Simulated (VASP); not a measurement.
Cd4Se3S, 8 atoms in the cell. The structure is tetragonal, space group I-42m (No. 121). Conventional cell: a = 5.890 Å, b = 5.890 Å, c = 11.781 Å, α = 90.00°, β = 90.00°, γ = 90.00°. Cd (site symmetry m) has 3 Se at 2.55 Å and 1 S at 2.55 Å within 3.4 Å. Se (site symmetry -4) has 4 Cd at 2.55 Å within 3.4 Å. Within 3.4 Å of Se (site symmetry -42m) lie 4 Cd at 2.55 Å. S (site symmetry -42m) has 4 Cd at 2.55 Å within 3.4 Å. 

| Quantity | Value |
| --- | --- |
| Program | VASP 6.6.1 |
| Task | relaxation of cell and atoms |
| Functional | PBE |
| Potentials or basis | VASP PAW PBE potentials, release 64 (Cd, Se, S) |
| Cutoff | 600 eV |
| k mesh | 4 × 4 × 4 |
| Occupations | gaussian, width 0.1 eV |
| Spin | no spin polarisation |
| Dipole correction | no |
| Further INCAR settings | ALGO = Normal; EDIFF = 1e-06; IBRION = 2; EDIFFG = -0.04; NSW = 90; ISIF = 3 |

Potentials or basis: VASP PAW PBE potentials, release 64 (Cd, Se, S).

The run is started by

```bash
$ cat potpaw_PBE.64/Cd/POTCAR potpaw_PBE.64/Se/POTCAR potpaw_PBE.64/S/POTCAR > POTCAR
$ mpirun -np 1 vasp_std > vasp.out
```

Hardware: 1 thread of AMD EPYC 9R45 (Zen 5), on a shared host.

Problem. How long does it take, and how much memory?

Solution. It took 9.8 min on 1 thread of AMD EPYC 9R45 (Zen 5), with other jobs on the host, peak memory 0.58 GiB. Counts: scf iterations 57, k points 13, ion steps 6.
